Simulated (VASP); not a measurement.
# Si3Ge5 (P1) in VASP: single point with PBEsol

Aim: the single point of Si3Ge5 with PBEsol.

All numbers are computed with VASP 6.6.1; they aren't measurements. Logs are shortened: lines on timing, memory, paths and dates and some standing lists are left out, and cuts for length are marked.

## Step 1: The cell of the first run

The typed cell holds 16 atoms: a = 6.482 Å, b = 7.848 Å, c = 7.848 Å, α = 119.99°, β = 90.01°, γ = 89.99°.

## Step 2: Single point, PBEsol

Contents of INCAR:

```
PREC = Accurate
ENCUT = 520
EDIFF = 1E-7
ISMEAR = 0
SIGMA = 0.01
LREAL = Auto
LASPH = True
NELM = 60
ALGO = Normal
ISIF = 2
LWAVE = False
LCHARG = True
GGA = PS
LELF = True
LVHAR = True
NBANDS = 96
```

Contents of KPOINTS:

```
Automatic mesh
0
Gamma
  2 2 2
```

Contents of POSCAR:

```
Si3Ge5
1.0
   -0.0000241754     -0.0006958631     -6.4824698972
   -3.9245258230     -6.7967037086     -0.0007447391
   -3.9246155911      6.7967555363      0.0007154505
Ge Si
10 6
Direct
    0.9414440880      0.1651302710      0.8325315963
    0.9406305792      0.1711199205      0.3356635749
    0.9332313024      0.6651267641      0.8278794806
    0.4323085251      0.3348722058      0.1668698930
    0.4322939269      0.3381291947      0.6694581530
    0.4406151798      0.8299002234      0.1626780578
    0.5611108300      0.1618851507      0.8308460286
    0.5619730435      0.1677692438      0.3339053273
    0.5691746861      0.6684488345      0.3390019391
    0.0613763360      0.8300504631      0.1672357310
    0.9418063868      0.6653778249      0.3369264615
    0.4340127902      0.8306792900      0.6676566151
    0.5606214020      0.6684149891      0.8299590324
    0.0608354985      0.3377613424      0.1685127731
    0.0608302389      0.3347413519      0.6678278699
    0.0677351865      0.8305929300      0.6630474665
```

Potentials or basis: VASP PAW PBE potentials, release 64 (Ge_d, Si).

Started as:

```console
cat potpaw_PBE.64/Ge_d/POTCAR potpaw_PBE.64/Si/POTCAR > POTCAR
mpirun -np 1 vasp_std > vasp.out
```

OUTCAR:

```text
PREC = Accurate
   ENCUT = 520
   EDIFF = 1E-7
   ISMEAR = 0
   LREAL = Auto
   LASPH = True
   NELM = 60
   ISIF = 2
   GGA = PS

 ion  position               nearest neighbor table
   1  0.941  0.165  0.833-  15 2.40  14 2.41  16 2.42   7 2.47
   2  0.941  0.171  0.336-  15 2.39  14 2.40  10 2.45   8 2.45
   3  0.933  0.665  0.828-  15 2.39  16 2.41  13 2.42  10 2.45
   4  0.432  0.335  0.167-  14 2.41   8 2.42   7 2.43   9 2.44
   5  0.432  0.338  0.669-  13 2.39  15 2.41   8 2.43   7 2.44
   6  0.441  0.830  0.163-  13 2.39   8 2.43   9 2.44  10 2.46
[... 8 lines left out ...]
  15  0.061  0.335  0.668-   2 2.39   3 2.39   1 2.40   5 2.41
  16  0.068  0.831  0.663-  11 2.36  12 2.37   3 2.41   1 2.42

  LATTYP: Found a base centered monoclinic cell.
 ALAT       =    18.7868970688
 B/A-ratio  =     0.4177987129
 C/A-ratio  =     0.3450527200
 COS(beta)  =    -0.6902608348

  Lattice vectors:

 A1 = (  -3.9245914157,   6.7974513994,   6.4831853477)
 A2 = (   3.9245499984,   6.7973995717,   6.4832146363)
 A3 = (  -0.0000241754,  -0.0006958631,  -6.4824698972)

Analysis of symmetry for initial positions (statically):
=====================================================================
 Subroutine PRICEL returns:
 Original cell was already a primitive cell.

 Routine SETGRP: Setting up the symmetry group for a
 base centered monoclinic supercell.

 Subroutine GETGRP returns: Found  1 space group operations
 (whereof  1 operations were pure point group operations)
 out of a pool of  4 trial point group operations.

The static configuration has the point symmetry C_1 .

Analysis of symmetry for dynamics (positions and initial velocities):
=====================================================================
 Subroutine PRICEL returns:
 Original cell was already a primitive cell.

 Routine SETGRP: Setting up the symmetry group for a
 base centered monoclinic supercell.

 Subroutine GETGRP returns: Found  1 space group operations
 (whereof  1 operations were pure point group operations)
 out of a pool of  4 trial point group operations.

The dynamic configuration has the point symmetry C_1 .

 Subroutine INISYM returns: Found  1 space group operations
 (whereof  1 operations are pure point group operations),
 and found     1 'primitive' translations

[... 108 lines left out ...]
   NSW    =      0    number of steps for IOM
   IBRION =     -1    ionic relax: 0-MD 1-quasi-New 2-CG
   NFREE  =      0    steps in history (QN), initial steepest desc. (CG)
   ISIF   =      2    stress and relaxation
   ISYM   =      2    0-nonsym 1-usesym 2-fastsym
   POTIM  = 0.5000    time-step for ionic-motion
   TEBEG  =    0.0;   TEEND  =   0.0 temperature during run
   PSTRESS=    0.0 pullay stress
   NELECT =     164.0000    total number of electrons
   NUPDOWN=      -1.0000    fix difference up-down
   EMIN   =  10.00;   EMAX   =-10.00  energy-range for DOS
   EFERMI =   0.00;   METHOD = LEGACY
   ISMEAR =     0;   SIGMA  =   0.01  broadening in eV -4-tet -1-fermi 0-gaus
   EFERMI_NEDOS =   21; number of points for ismear=-14 and -15
   IALGO  =     38    algorithm
   IMIX   =      4    mixing-type and parameters
     AMIX     =   0.40;   BMIX     =  1.00
     AMIX_MAG =   1.60;   BMIX_MAG =  1.00
  volume/ion in A,a.u.               =      21.61       145.86
  Fermi-wavevector in a.u.,A,eV,Ry     =   1.276640  2.412500 22.174919  1.629811
  Thomas-Fermi vector in A             =   2.409285
   LORBIT       =      0    0 simple, 1 ext, 2 COOP (PROOUT), +10 PAW based schemes
   GGA     = PS    functional components
   LHFCALC =     F    Hartree Fock is set to
   AEXX    =    0.0000 exact exchange contribution
   IVDW    =     0    specifies the selected vdW correction
   LEPSILON=     F    determine dielectric tensor
   LRPA    =     F    only Hartree local field effects (RPA)
 non-spin polarized calculation
 Gauss-broadening in eV      SIGMA  =   0.01
  energy-cutoff  :      520.00
  volume of cell :      345.83
 maximum number of plane-waves:      9348
   NGX = 25   NGY = 29   NGZ = 29

 number of electron     164.0000027 magnetization

 Free energy of the ion-electron system (eV)
  ---------------------------------------------------
  ext. energy  EPLUGINS =         0.00000000
  ---------------------------------------------------
  free energy    TOTEN  =       -82.62792422 eV

  energy without entropy =      -82.62792422  energy(sigma->0) =      -82.62792422

 E-fermi :   5.4924     XC(G=0):  -9.9276

 val. band max:        5.4304183652   @ k =   0.0000   0.0000   0.0000
 cond. band min:       5.5483517353   @ k =   0.0000   0.0000   0.0000
 fundamental gap:      0.1179333700
 Fermi energy:         5.4923671577

 k-point     1 :       0.0000    0.0000    0.0000
  band No.  band energies     occupation
      1     -19.3882      2.00000
      2     -19.3750      2.00000
      3     -19.3634      2.00000
      4     -19.3613      2.00000
      5     -19.3579      2.00000
      6     -19.3399      2.00000
[... 765 lines left out ...]
     93       8.9100      0.00000
     94       8.9285      0.00000
 [bands above 94 left out]

------------------------ aborting loop because EDIFF is reached ----------------------------------------

  FORCE on cell =-STRESS in cart. coord.  units (eV):
  Direction    XX          YY          ZZ          XY          YZ          ZX
  --------------------------------------------------------------------------------------
  -------------------------------------------------------------------------------------
  Total        1.5520321      1.3649789     -2.3954296      0.0009198     -0.0711013     -0.0042224
  in kB        7.1903268      6.3237380    -11.0976582      0.0042611     -0.3294013     -0.0195620
  external PRESSURE =       0.8054689 kB  Pullay stress =       0.0000000 kB

 VOLUME and BASIS-vectors are now :
 -----------------------------------------------------------------------------
  energy-cutoff  :      520.00
  volume of cell :      345.83
      direct lattice vectors                 reciprocal lattice vectors
    -0.000024175 -0.000695863 -6.482469897     0.000000576  0.000016571 -0.154262191
    -3.924525823 -6.796703709 -0.000744739    -0.127402955 -0.073565634  0.000008372
    -3.924615591  6.796755536  0.000715451    -0.127401984  0.073563951 -0.000007422

 POSITION                                       TOTAL-FORCE (eV/Angst)
 -----------------------------------------------------------------------------------
     -3.91545      4.53552     -6.10241        -0.007300     -0.029250     -0.045801
     -1.98894      1.11772     -6.09750        -0.042723      0.061242     -0.073382
     -5.85944      1.10558     -6.04955         0.046907      0.058178     -0.032379
     -1.96913     -1.14215     -2.80256         0.058147      0.034265     -0.020687
     -3.95437      2.25168     -2.80211         0.009897     -0.042982     -0.035601
     -3.89542     -4.53521     -2.85678        -0.029938     -0.048307     -0.056683
[... 8 lines left out ...]
     -3.93467      2.26388     -0.39410         0.017989     -0.007123      0.030421
     -5.86189     -1.13877     -0.43924         0.037737     -0.035004      0.016268
 -----------------------------------------------------------------------------------
    total drift:                                0.000440      0.004965     -0.003603

  FREE ENERGIE OF THE ION-ELECTRON SYSTEM (eV)
  ---------------------------------------------------
  free  energy   TOTEN  =       -82.6279242245 eV

  energy  without entropy=      -82.6279242245  energy(sigma->0) =      -82.62792422
```

stdout:

```text
POSCAR found type information on POSCAR GeSi
 POSCAR found :  2 types and      16 ions
 scaLAPACK will be used
 -----------------------------------------------------------------------------
|                                                                             |
|                                                                             |
|     You enforced a specific xc type in the INCAR file but a different       |
|     I HOPE YOU KNOW WHAT YOU ARE DOING!                                     |
|                                                                             |
 -----------------------------------------------------------------------------

 LDA part: xc-table for (Slater+PW92), standard interpolation
 POSCAR, INCAR and KPOINTS ok, starting setup
 FFT: planning ... GRIDC
 FFT: planning ... GRID_SOFT
 FFT: planning ... GRID
 WAVECAR not read
 entering main loop
```

Wall time 7.6 min (1 thread of Intel Xeon Platinum 8259CL at 2.50GHz (Skylake/Cascade Lake), shared host); peak memory 0.49 GiB.

What came out:

* Free energy: -82.6279 eV
* Pressure: 0.1 GPa
* Largest force: 0.105 eV/Å
* Band gap on the k mesh: 0.12 eV, direct

Forces in eV/Å, atoms in the order of the input:
```
Ge  -0.007 -0.029 -0.046
Ge  -0.043  0.061 -0.073
Ge   0.047  0.058 -0.032
Ge   0.058  0.034 -0.021
Ge   0.010 -0.043 -0.036
Ge  -0.030 -0.048 -0.057
Ge  -0.026  0.035  0.037
Ge   0.060 -0.015  0.051
Ge   0.009  0.038  0.028
Ge  -0.013  0.001  0.058
Si   0.016 -0.048 -0.020
Si  -0.049 -0.007 -0.018
Si  -0.051  0.032  0.032
Si  -0.036 -0.026  0.051
Si   0.018 -0.007  0.030
Si   0.038 -0.035  0.016
```

Stress tensor (GPa, compression positive):
```
 0.72  0.00  0.00
 0.00  0.63 -0.03
 0.00 -0.03 -1.11
```

Caveat: the k points lie up to 0.48 Å⁻¹ apart; the PAW data sets were made with another functional, which shifts forces and pressure a little.
